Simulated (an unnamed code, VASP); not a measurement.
YbH3 in VASP and in the unnamed code

INCAR

```
PREC = Accurate
ENCUT = 520
EDIFF = 1E-6
ISMEAR = 0
SIGMA = 0.05
LREAL = False
LASPH = True
NELM = 100
ALGO = Normal
ISIF = 2
LWAVE = False
LCHARG = False
GGA = PE
NBANDS = 22
```

Contents of KPOINTS:

```
Automatic mesh
0
Gamma
  10 10 10
```

The input POSCAR:

```
YbH3
1.0
    0.0038750415      2.5070275315      2.5333225043
    2.5810060154     -0.0113765044      2.5485740502
    2.5706131616      2.5118862235     -0.0009836506
Yb H
1 3
Direct
   -0.0508323326      0.0222892802     -0.0071032439
    0.5192285918      0.4520276423      0.5067995020
    0.2962255349      0.2423383935      0.2557328858
    0.7353782059      0.7833446840      0.7445708561
```

Input for the unnamed code:

```yaml
crystal:
  lattice:
    - [0.0038750415, 2.5070275315, 2.5333225043]
    - [2.5810060154, -0.0113765044, 2.5485740502]
    - [2.5706131616, 2.5118862235, -0.0009836506]
  atoms:
    - { symbol: Yb, position: [-0.0508323326, 0.0222892802, -0.0071032439] }
    - { symbol: H, position: [0.5192285918, 0.4520276423, 0.506799502] }
    - { symbol: H, position: [0.2962255349, 0.2423383935, 0.2557328858] }
    - { symbol: H, position: [0.7353782059, 0.783344684, 0.7445708561] }
basis:
  ecutwfc: 420
  ecutrho_ratio: 4
kpoints:
  mp_grid: { grid: [10, 10, 10] }
hamiltonian:
  xc: pbe
scf:
  occupations: { method: gaussian, width: 0.05 }
output:
  forces: true
  stress: true
  eigenvalues: true
```

Change from the starting cell: all atoms moved at random (sigma 0.1 Å), cell strained at random (1 %).

Alike in both runs: task single point; functional PBE; k mesh 10 × 10 × 10; occupations gaussian, width 0.05 eV; no spin polarisation.

```csv
,VASP,unnamed code
version,VASP 6.6.1,unnamed code
potentials or method,"VASP PAW PBE potentials, release 64 (Yb, H)","scalar-relativistic, plane waves, PAW"
plane-wave cutoff (eV),520,420
valence electrons in the cell,27,27
```

|  | VASP | unnamed code | unnamed code less VASP |
| --- | --- | --- | --- |
| gap on the k mesh at the Fermi level (eV) | none | none | - |
| pressure (GPa) | 2.2 | 2.6 | +0.33 |
| traceless stress, the component that is largest in VASP (GPa) | 4.08 | 4.04 | -0.040 |
| rms of the force components (eV/Å) | 0.729 | 0.722 | -0.0061 |

Atom by atom the forces differ by 0.006 eV/Å (rms over components). A gap of «none» marks a metal or a gap that the smearing closes. The functional is the same, so the differences come from potentials, cutoffs and numerics.

Neither program's run includes spin-orbit coupling.

How long it took:

|  | VASP | unnamed code |
| --- | --- | --- |
| wall time | not given | 6.8 s |
| run on | 1 core | 2 threads |
| processor | Intel Xeon 6975P-C (Granite Rapids) | AMD EPYC 9R45 (Zen 5) |
| launch command | `mpirun -np 1 vasp_std > vasp.out` | `dft run input.yaml --threads 2 --pin off --max-ram 2662MiB --backend cpu --events-out ev --progress --plain --runs-dir out` |

Each time is that of a single run on a host shared with other jobs, which can slow it. A run may also have computed things that aren't shown. The unnamed code was a development build.
